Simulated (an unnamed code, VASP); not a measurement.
## AlN in VASP and in the unnamed code

The input INCAR:

```
PREC = Accurate
ENCUT = 600
EDIFF = 1E-6
ISMEAR = -1
SIGMA = 0.02
LREAL = F
LASPH = T
NELM = 120
ALGO = Normal
ISIF = 2
LWAVE = F
LCHARG = F
GGA = PS
NBANDS = 11
GGA_COMPAT = F
```

File KPOINTS:

```
Automatic mesh
0
Gamma
  8 8 8
```

File POSCAR:

```
AlN
1.0
   -0.0656333333      1.9361833333      1.9361833333
    1.9361833333     -0.0656333333      1.9361833333
    1.9361833333      1.9361833333     -0.0656333333
Al N
1 1
Direct
    0.0000000000      0.0000000000      0.0000000000
    0.5000000000      0.5000000000      0.5000000000
```

Input for the unnamed code:

```yaml
crystal:
  lattice:
    - [-0.06563333333333335, 1.9361833333333334, 1.9361833333333334]
    - [1.9361833333333334, -0.06563333333333335, 1.9361833333333334]
    - [1.9361833333333334, 1.9361833333333334, -0.06563333333333335]
  atoms:
    - { symbol: Al, position: [0.0, 0.0, 0.0] }
    - { symbol: "N", position: [0.5, 0.5, 0.5] }
basis:
  ecutwfc: 520.0
kpoints:
  mp_grid:
    grid: [8, 8, 8]
hamiltonian:
  xc: pbesol
  pseudopotentials:
    kind: paw
scf:
  occupations:
    method: fermi_dirac
    width: 0.02
output:
  stress: true
```

Alike in both runs: task single point; functional PBEsol; k mesh 8 × 8 × 8; occupations fermi-dirac, width 0.02 eV; no spin polarisation.

|  | VASP | unnamed code |
| --- | --- | --- |
| version | VASP 6.6.1 | unnamed code |
| potentials or method | VASP PAW PBE potentials, release 64 (Al, N), cutoff 600 eV | plane waves, PAW |
| valence electrons in the cell | 8 | 8 |

|  | VASP | unnamed code | unnamed code less VASP |
| --- | --- | --- | --- |
| pressure (GPa) | 25.1 | 25.3 | +0.18 |
| traceless stress, the component that is largest in VASP (GPa) | 11.03 | 11.01 | -0.019 |

VASP's potentials were made for PBE, not for PBEsol.
